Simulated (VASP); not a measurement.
# Be (P6_3/mmc) in VASP: single point with PBEsol

Aim: the single point of Be with PBEsol.

All numbers are computed with VASP 6.6.1; they aren't measurements. Logs are shortened: lines on timing, memory, paths and dates and some standing lists are left out, and cuts for length are marked.

**1. The cell of the first run**

Symmetry: P6_3/mmc, No. 194, hexagonal system. The conventional cell has a = 2.255 Å, b = 2.255 Å, c = 3.558 Å, α = 90.00°, β = 90.00°, γ = 120.00°. Within 2.9 Å of Be (site symmetry -6m2) lie 12 Be at 2.20 to 2.26 Å.

**2. Single point, PBEsol**

The input, INCAR:

```
PREC = Accurate ; ENCUT = 600
EDIFF = 1E-6 ; ISMEAR = 0
SIGMA = 0.1 ; LREAL = F
LASPH = T ; NELM = 120
ALGO = Normal ; ISIF = 2
LWAVE = F ; LCHARG = F
GGA = PS ; NBANDS = 9
GGA_COMPAT = F
```

The input, KPOINTS:

```
Automatic mesh
0
Gamma
  33 33 18
```

The input, POSCAR:

```
Be
1.0
    2.2550683339      0.0000000000      0.0000000000
   -1.1275341669      1.9529464644      0.0000000000
    0.0000000000      0.0000000000      3.5583499781
Be
2
Direct
    0.3333333333      0.6666666667      0.2500000000
    0.6666666667      0.3333333333      0.7500000000
```

Potentials or basis: VASP PAW PBE potentials, release 64 (Be).

The run is started by

```bash
$ cat potpaw_PBE.64/Be/POTCAR > POTCAR
$ mpirun -np 1 vasp_std > vasp.out
```

OUTCAR:

```text
PREC = Accurate
   ENCUT = 600
   EDIFF = 1E-6
   ISMEAR = 0
   LREAL = F
   LASPH = T
   NELM = 120
   ISIF = 2
   GGA = PS

 ion  position               nearest neighbor table
   1  0.333  0.667  0.250-   2 2.20   2 2.20   2 2.20   2 2.20   2 2.20   2 2.20
   2  0.667  0.333  0.750-   1 2.20   1 2.20   1 2.20   1 2.20   1 2.20   1 2.20

  LATTYP: Found a hexagonal cell.
 ALAT       =     2.2550683339
 C/A-ratio  =     1.5779344353

  Lattice vectors:

 A1 = (   2.2550683339,   0.0000000000,   0.0000000000)
 A2 = (  -1.1275341669,   1.9529464644,   0.0000000000)
 A3 = (   0.0000000000,   0.0000000000,   3.5583499781)

Analysis of symmetry for initial positions (statically):
=====================================================================
 Subroutine PRICEL returns:
 Original cell was already a primitive cell.

 Routine SETGRP: Setting up the symmetry group for a
 hexagonal supercell.

 Subroutine GETGRP returns: Found 24 space group operations
 (whereof 12 operations were pure point group operations)
 out of a pool of 24 trial point group operations.

The static configuration has the point symmetry D_3d.
 The point group associated with its full space group is D_6h.

Analysis of symmetry for dynamics (positions and initial velocities):
=====================================================================
 Subroutine PRICEL returns:
 Original cell was already a primitive cell.

 Routine SETGRP: Setting up the symmetry group for a
 hexagonal supercell.

 Subroutine GETGRP returns: Found 24 space group operations
 (whereof 12 operations were pure point group operations)
 out of a pool of 24 trial point group operations.

The dynamic configuration has the point symmetry D_3d.
 The point group associated with its full space group is D_6h.

 Subroutine INISYM returns: Found 24 space group operations
 (whereof 12 operations are pure point group operations),
 and found     1 'primitive' translations

----------------------------------------------------------------------------------------

                                     Primitive cell

  volume of cell :      15.6711

  direct lattice vectors                    reciprocal lattice vectors
     2.255068334  0.000000000  0.000000000     0.443445542  0.256023403  0.000000000
    -1.127534167  1.952946464  0.000000000     0.000000000  0.512046806  0.000000000
     0.000000000  0.000000000  3.558349978     0.000000000  0.000000000  0.281029130

  length of vectors
     2.255068334  2.255068334  3.558349978     0.512046806  0.512046806  0.281029130

  position of ions in fractional coordinates (direct lattice)
     0.333333333  0.666666667  0.250000000
     0.666666667  0.333333333  0.750000000

  ion indices of the primitive-cell ions
   primitive index   ion index
                 1           1
                 2           2

----------------------------------------------------------------------------------------

 KPOINTS: Automatic mesh

Automatic generation of k-mesh.
 Grid dimensions read from file:
 generate k-points for:   33   33   18

 Generating k-lattice:

  Cartesian coordinates                     Fractional coordinates (reciprocal lattice)
     0.013437744  0.007758285  0.000000000     0.030303030  0.000000000  0.000000000
     0.000000000  0.015516570  0.000000000     0.000000000  0.030303030  0.000000000
     0.000000000  0.000000000  0.015612729     0.000000000  0.000000000  0.055555556

  Length of vectors
     0.015516570  0.015516570  0.015612729

  Shift w.r.t. Gamma in fractional coordinates (k-lattice)
     0.000000000  0.000000000  0.000000000

 Subroutine IBZKPT returns following result:
 ===========================================

 Found   1080 irreducible k-points:

 Following reciprocal coordinates:
            Coordinates               Weight
  0.000000  0.000000  0.000000      1.000000
  0.030303  0.000000  0.000000      6.000000
  0.060606  0.000000  0.000000      6.000000
  0.090909  0.000000  0.000000      6.000000
  0.121212  0.000000  0.000000      6.000000
  0.151515 -0.000000  0.000000      6.000000
[... 16 lines left out ...]
  0.181818  0.030303  0.000000     12.000000
  0.212121  0.030303  0.000000     12.000000
 [... further k-points ...]
   k-points           NKPTS =   1080   k-points in BZ     NKDIM =   1080   number of bands    NBANDS=      9
   number of dos      NEDOS =    301   number of ions     NIONS =      2
   total plane-waves  NPLWV =   9072
   dimension x,y,z NGX =    18 NGY =   18 NGZ =   28
   dimension x,y,z NGXF=    36 NGYF=   36 NGZF=   56
   ions per type =               2
   NGX,Y,Z   is equivalent  to a cutoff of  13.27, 13.27, 13.08 a.u.
   NGXF,Y,Z  is equivalent  to a cutoff of  26.54, 26.54, 26.16 a.u.
 SYSTEM =  unknown system
   PREC   = accura    normal or accurate (medium, high low for compatibility)
   ISTART =      0    job   : 0-new  1-cont  2-samecut
   ICHARG =      2    charge: 1-file 2-atom 10-const
   ISPIN  =      1    spin polarized calculation?
   LNONCOLLINEAR =      F non collinear calculations
   LSORBIT =      F    spin-orbit coupling
   LASPH  =      T    aspherical Exc in radial PAW
   ENCUT  =  600.0 eV  44.10 Ry    6.64 a.u.   4.50  4.50  7.11*2*pi/ulx,y,z
   NELM   =    120;   NELMIN=  2; NELMDL= -5     # of ELM steps
   EDIFF  = 0.1E-05   stopping-criterion for ELM
   LREAL  =      F    real-space projection
   EDIFFG = 0.1E-04   stopping-criterion for IOM
   NSW    =      0    number of steps for IOM
   IBRION =     -1    ionic relax: 0-MD 1-quasi-New 2-CG
   NFREE  =      0    steps in history (QN), initial steepest desc. (CG)
   ISIF   =      2    stress and relaxation
   ISYM   =      2    0-nonsym 1-usesym 2-fastsym
   POTIM  = 0.5000    time-step for ionic-motion
   TEBEG  =    0.0;   TEEND  =   0.0 temperature during run
   PSTRESS=    0.0 pullay stress
   NELECT =       4.0000    total number of electrons
   NUPDOWN=      -1.0000    fix difference up-down
   EMIN   =  10.00;   EMAX   =-10.00  energy-range for DOS
   EFERMI =   0.00;   METHOD = LEGACY
   ISMEAR =     0;   SIGMA  =   0.10  broadening in eV -4-tet -1-fermi 0-gaus
   EFERMI_NEDOS =   21; number of points for ismear=-14 and -15
   IALGO  =     38    algorithm
   IMIX   =      4    mixing-type and parameters
     AMIX     =   0.40;   BMIX     =  1.00
     AMIX_MAG =   1.60;   BMIX_MAG =  1.00
  volume/ion in A,a.u.               =       7.84        52.88
  Fermi-wavevector in a.u.,A,eV,Ry     =   1.038473  1.962430 14.672882  1.078426
  Thomas-Fermi vector in A             =   2.172959
   LORBIT       =      0    0 simple, 1 ext, 2 COOP (PROOUT), +10 PAW based schemes
   GGA     = PS    functional components
   LHFCALC =     F    Hartree Fock is set to
   AEXX    =    0.0000 exact exchange contribution
   IVDW    =     0    specifies the selected vdW correction
   LEPSILON=     F    determine dielectric tensor
   LRPA    =     F    only Hartree local field effects (RPA)
 non-spin polarized calculation
 Gauss-broadening in eV      SIGMA  =   0.10
  energy-cutoff  :      600.00
  volume of cell :       15.67
 maximum number of plane-waves:       540
 NGX is ok and might be reduce to    18

 number of electron       4.0000000 magnetization

 Free energy of the ion-electron system (eV)
  ---------------------------------------------------
  ext. energy  EPLUGINS =         0.00000000
  ---------------------------------------------------
  free energy    TOTEN  =        -7.99817437 eV

  energy without entropy =       -7.99777452  energy(sigma->0) =       -7.99797445

 E-fermi :   7.1064     XC(G=0): -10.6376

 val. band max:        7.1007087331   @ k =   0.2727   0.2727   0.1111
 cond. band min:       7.1346970353   @ k =   0.3030   0.1515   0.0000
 fundamental gap:      0.0339883022
 Fermi energy:         7.1064394200

 k-point     1 :       0.0000    0.0000    0.0000
  band No.  band energies     occupation
      1      -4.3040      2.00000
      2       2.5772      2.00000
      3       8.2100      0.00000
      4      23.2383      0.00000
      5      23.2383      0.00000
      6      26.0906      0.00000
      7      26.0906      0.00000
      8      28.1268      0.00000
      9      34.3663      0.00000

 k-point     2 :       0.0303    0.0000    0.0000
  band No.  band energies     occupation
      1      -4.2775      2.00000
      2       2.6121      2.00000
      3       8.2177      0.00000
      4      23.0054      0.00000
      5      23.0502      0.00000
      6      26.0958      0.00000
      7      26.2013      0.00000
      8      28.0800      0.00000
      9      33.7595      0.00000

 k-point     3 :       0.0606    0.0000    0.0000
  band No.  band energies     occupation
      1      -4.1982      2.00000
      2       2.7168      2.00000
      3       8.2401      0.00000
      4      22.3586      0.00000
      5      22.5803      0.00000
      6      26.0998      0.00000
      7      26.4315      0.00000
      8      27.9316      0.00000
      9      32.7305      0.00000

 k-point     4 :       0.0909    0.0000    0.0000
  band No.  band energies     occupation
      1      -4.0659      2.00000
      2       2.8912      2.00000
      3       8.2759      0.00000
      4      21.4123      0.00000
      5      21.9742      0.00000
      6      26.0817      0.00000
      7      26.6225      0.00000
      8      27.6587      0.00000
      9      31.5679      0.00000
[... 205 lines left out ...]
 k-point    22 :       0.1515    0.0303    0.0000
  band No.  band energies     occupation
      1      -3.4832      2.00000
      2       3.6569      2.00000
      3       8.4018      0.00000
      4      18.4242      0.00000
      5      20.1699      0.00000
      6      25.7425      0.00000
      7      26.1529      0.00000
      8      26.4584      0.00000
      9      28.8382      0.00000

 k-point    23 :       0.1818    0.0303    0.0000
  band No.  band energies     occupation
      1      -3.1652      2.00000
      2       4.0733      2.00000
      3       8.4388      0.00000
      4      17.2032      0.00000
      5      19.5570      0.00000
      6      25.1925      0.00000
      7      25.2568      0.00000
      8      26.2077      0.00000
      9      28.0276      0.00000

 k-point    24 :       0.2121    0.0303    0.0000
  band No.  band energies     occupation
      1      -2.7943      2.00000
      2       4.5577      2.00000
      3       8.4409      0.00000
      4      16.0504      0.00000
      5      18.9825      0.00000
      6      24.0453      0.00000
      7      24.4689      0.00000
      8      25.9153      0.00000
      9      27.5443      0.00000

 [... further k-points ...]

------------------------ aborting loop because EDIFF is reached ----------------------------------------

  FORCE on cell =-STRESS in cart. coord.  units (eV):
  Direction    XX          YY          ZZ          XY          YZ          ZX
  --------------------------------------------------------------------------------------
  -------------------------------------------------------------------------------------
  Total        0.0380366      0.0380366      0.0309898      0.0000000      0.0000000     -0.0000000
  in kB        3.8887862      3.8887862      3.1683361      0.0000000      0.0000000     -0.0000000
  external PRESSURE =       3.6486362 kB  Pullay stress =       0.0000000 kB

 VOLUME and BASIS-vectors are now :
 -----------------------------------------------------------------------------
  energy-cutoff  :      600.00
  volume of cell :       15.67
      direct lattice vectors                 reciprocal lattice vectors
     2.255068334  0.000000000  0.000000000     0.443445542  0.256023403  0.000000000
    -1.127534167  1.952946464  0.000000000     0.000000000  0.512046806  0.000000000
     0.000000000  0.000000000  3.558349978     0.000000000  0.000000000  0.281029130

 POSITION                                       TOTAL-FORCE (eV/Angst)
 -----------------------------------------------------------------------------------
     -0.00000      1.30196      0.88959         0.000000     -0.000000      0.000000
      1.12753      0.65098      2.66876        -0.000000      0.000000      0.000000
 -----------------------------------------------------------------------------------
    total drift:                                0.000000     -0.000000      0.000000

  FREE ENERGIE OF THE ION-ELECTRON SYSTEM (eV)
  ---------------------------------------------------
  free  energy   TOTEN  =        -7.9981743700 eV

  energy  without entropy=       -7.9977745217  energy(sigma->0) =       -7.99797445
```

It took 94 s on 1 thread of Intel Xeon 8481C, shared host; peak memory 0.26 GiB.

What came out:

| Property | Result |
| --- | --- |
| Free energy | -7.9982 eV |
| Pressure | 0.4 GPa |
| Band gap on the k mesh | zero (bands 2 and 3 overlap by 2.16 eV) |

Caveat: the PAW data sets were made with another functional, which shifts forces and pressure a little.

The gap in the log of VASP goes by the Fermi energy; the results here count the filled bands.